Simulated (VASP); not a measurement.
**Mg3TiN3: single point with PBE**

Mg3TiN3:

```
CELL_PARAMETERS angstrom
3.11373 1.79772 2.55855
-3.11373 1.79772 2.55855
0.00000 -3.59543 2.55855
ATOMIC_POSITIONS crystal
Mg 0.50232 0.99612 0.50232
Mg 0.99612 0.50232 0.50232
Mg 0.50232 0.50232 0.99612
Ti 0.03043 0.03043 0.03043
N 0.99570 0.47750 0.99570
N 0.47750 0.99570 0.99570
N 0.99570 0.99570 0.47750
```

```
Program                : VASP 6.6.1
Task                   : single point
Functional             : PBE
Potentials or basis    : VASP PAW PBE potentials, release 64 (Mg, Ti_sv, N)
Cutoff                 : 600 eV
k mesh                 : 6 × 6 × 6
Occupations            : gaussian, width 0.1 eV
Spin                   : no spin polarisation
Dipole correction      : no
Further INCAR settings : ALGO = Normal; EDIFF = 1e-06; NBANDS = 26
```

- Pressure: -6.1 GPa
- Largest force: 0.037 eV/Å
- Band gap on the k mesh: zero (an odd number of electrons rules out a gap without spin polarisation)

Forces in eV/Å, atoms in the order of the input:
```
Mg   0.000  0.000 -0.002
Mg   0.000  0.000 -0.002
Mg   0.000  0.000 -0.002
Ti   0.000  0.000 -0.037
N   -0.020  0.012  0.014
N    0.020  0.012  0.014
N    0.000 -0.024  0.014
```

Levels at points of the mesh, in eV from the Fermi level:
| k point | band 15 | band 16 | band 17 | band 18 | band 19 | band 20 |
| --- | --- | --- | --- | --- | --- | --- |
| (0.00, 0.00, 0.00) | -1.51 | -1.51 | -1.48 | 0.95 | 0.95 | 1.22 |
| (0.50, 0.00, 0.00) | -1.81 | -1.56 | 0.87 | 1.15 | 1.97 | 2.13 |
| (0.50, 0.50, 0.00) | -2.35 | -1.22 | 0.19 | 1.88 | 2.04 | 2.39 |
| (0.50, 0.50, 0.50) | -1.22 | -1.22 | -1.19 | 2.04 | 2.16 | 2.16 |

It took 50 s on 1 thread of AMD EPYC 9R45 96-Core Processor (Zen 5) (shared host), peak memory 0.23 GiB.

Caveat: the cell stands under tension; an odd number of electrons without spin polarisation forces a metal; a magnetic or distorted state may lie lower.
